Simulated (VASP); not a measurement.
CoO: phonons with PBE+U

The system is CoO.

```xyz
4
Lattice="4.2600 2.1300 2.1300 2.1300 4.2600 2.1300 2.1300 2.1300 4.2600" Properties=species:S:1:pos:R:3 pbc="T T T"
Co    0.0000    0.0000    0.0000
Co    4.2600    4.2600    4.2600
O     2.1300    2.1300    2.1300
O     6.3900    6.3900    6.3900
```

| Quantity | Value |
| --- | --- |
| Program | VASP 6.6.1 |
| Task | phonons |
| Functional | PBE |
| Potentials or basis | VASP PAW PBE potentials, release 64 (Co, O) |
| Cutoff | 600 eV |
| k mesh | 1 × 1 × 1 |
| Occupations | fermi-dirac, width 0.05 eV |
| Spin | collinear spin, antiferromagnetic start |
| Starting moments | [2.7, -2.7, 0.0, 0.0] μB |
| Hubbard terms | Co d U = 3.3 eV |
| Dipole correction | no |
| Further INCAR settings | ALGO = Normal; EDIFF = 1e-08; IBRION = 6; POTIM = 0.015; NSW = 1 |

```
Net moment                                              : 0.00 μB per cell
Site moments                                            : Co +2.16, -2.16; O +0.00 μB
Valence electrons inside the program's atomic spheres   : Co 7.86; O 5.07
Highest phonon frequency at Γ, LO-TO splitting left out : 440 cm⁻¹
Most unstable mode                                      : 1124i cm⁻¹
```

Phonon frequencies in cm⁻¹ (negative: imaginary):
```csv
q point,frequencies
"(0.000, 0.000, 0.000)",-1124 -1124 -120 -120 -19 -19 -9 209 294 398 440 440
```

Eigenvalues of the final occupation matrices:
```tsv
site	spin	trace	eigenvalues
site 1 d	1	4.77	0.93 0.94 0.96 0.97 0.97
site 1 d	2	2.64	0.01 0.31 0.40 0.96 0.96
site 2 d	1	2.63	0.01 0.34 0.36 0.96 0.96
site 2 d	2	4.77	0.93 0.95 0.96 0.97 0.97
```

Run time: 6.1 min on 1 thread of Intel Xeon 8481C, on a shared host, peak memory 0.33 GiB.

Caveat: the k points lie up to 2.45 Å⁻¹ apart, too coarse for converged energies, forces and pressures; the cell stands under pressure or tension, which shifts response properties; some modes are imaginary. The state reached can hang on the start; a lower one may exist.
